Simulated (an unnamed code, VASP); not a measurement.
# Two plane-wave programs on Hg3H2

```
Hg H
1.0
     3.64724   -0.07491   -0.43739
    -1.68658    3.24019    0.41095
    -1.91903   -0.94401   11.34277
Hg H
3 2
Direct
  0.54972 0.81881 0.37038
  0.44996 0.18106 0.62957
  0.00010 0.00021 0.00002
  0.05664 0.82418 0.88329
  0.94358 0.17632 0.11674
```

Alike in both runs: functional PBE; k mesh 8 × 8 × 2; occupations gaussian, width 0.02 eV; no spin polarisation.

The unnamed code relaxed the structure, and its values are those at the end. VASP's run is a single point on that final structure, the one shown.

|  | VASP | unnamed code |
| --- | --- | --- |
| version | VASP 6.6.1 | unnamed code |
| potentials or method | VASP PAW PBE potentials, release 64 (Hg, H) | scalar-relativistic, plane waves, PAW |
| plane-wave cutoff (eV) | 500 | 420 |
| valence electrons in the cell | 38 | 62 |

|  | VASP | unnamed code | unnamed code less VASP |
| --- | --- | --- | --- |
| gap on the k mesh at the Fermi level (eV) | 1.67 | 1.66 | -0.012 |
| least direct gap on the mesh (eV) | 2.02 | 2.01 | -0.012 |
| pressure (GPa) | 0.1 | 0.0 | -0.10 |
| rms of the force components (eV/Å) | 0.037 | 0.000 | -0.0370 |

VASP's potentials hold 38 valence electrons a cell and the unnamed code's 62, so a difference there can come from the potentials and not from the codes.

Neither program's run includes spin-orbit coupling.

How long it took:

|  | unnamed code | VASP |
| --- | --- | --- |
| wall time | 100 s | not given |
| run on | 2 threads | 1 core |
| processor | Arm Neoverse V1 | AMD EPYC 9755 |
| launch command | `dft run input.yaml --threads 2 --pin off --max-ram 5120MiB --backend cpu --events-out ev --progress --plain --runs-dir out` | `mpirun -np 1 vasp_std > vasp.out` |

Each time is that of a single run on a shared host, so it is rough. The unnamed code's time covers its whole relaxation, of 7 steps. The unnamed code was a development build. These times show the scale of the cost.
